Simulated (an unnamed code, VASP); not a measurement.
## Hf: VASP beside the unnamed code

```
Hf
1.0
     5.40733    3.12193    0.00000
    -5.40733    3.12193    0.00000
     0.00000    0.00000   24.35153
Hf
12
Direct
  0.00000 0.66667 0.54844
  0.00297 0.12454 0.52069
  0.45490 0.66369 0.52069
  0.54212 0.21176 0.52069
  0.15561 0.50003 0.64651
  0.16664 0.98892 0.64651
  0.67775 0.51105 0.64651
  0.66667 0.00000 0.63429
  0.00000 0.66667 0.75316
  0.98779 0.15856 0.74000
  0.50411 0.67888 0.74000
  0.50811 0.16256 0.74000
```

Alike in both runs: task single point; functional PBE; k mesh 6 × 6 × 1; occupations methfessel-paxton of order 1, width 0.1 eV; no spin polarisation.

|  | VASP | unnamed code |
| --- | --- | --- |
| version | VASP 6.6.1 | unnamed code |
| potentials or method | VASP PAW PBE potentials, release 64 (Hf_pv), cutoff 400 eV | scalar-relativistic, plane waves, PAW |
| valence electrons in the cell | 120 | 312 |

|  | VASP | unnamed code | unnamed code less VASP |
| --- | --- | --- | --- |
| gap on the k mesh at the Fermi level (eV) | none | none | - |
| rms of the force components (eV/Å) | 0.376 | 0.378 | +0.0019 |

Atom by atom the forces differ by 0.019 eV/Å (rms over components). A gap of «none» marks a metal or a gap that the smearing closes. With one functional, cell and mesh, what is left measures potentials, basis and numerics. VASP's potentials hold 120 valence electrons a cell and the unnamed code's 312, so a difference there can come from the potentials and not from the codes.

Spin-orbit coupling is off throughout.

Time and hardware:

|  | VASP | unnamed code |
| --- | --- | --- |
| wall time | not given | 2.7 s |
| run on | 1 core | 4 threads |
| processor | virtual AMD Turin | AMD EPYC 7R13 (Zen 3) |
| GPUs | none | 1 NVIDIA H100 GPU |
| launch command | `mpirun -np 1 vasp_std > vasp.out` | not recorded |

Each time is that of a single run on a shared host, so it is rough. A time includes anything else that the run computed. The unnamed code was a development build.
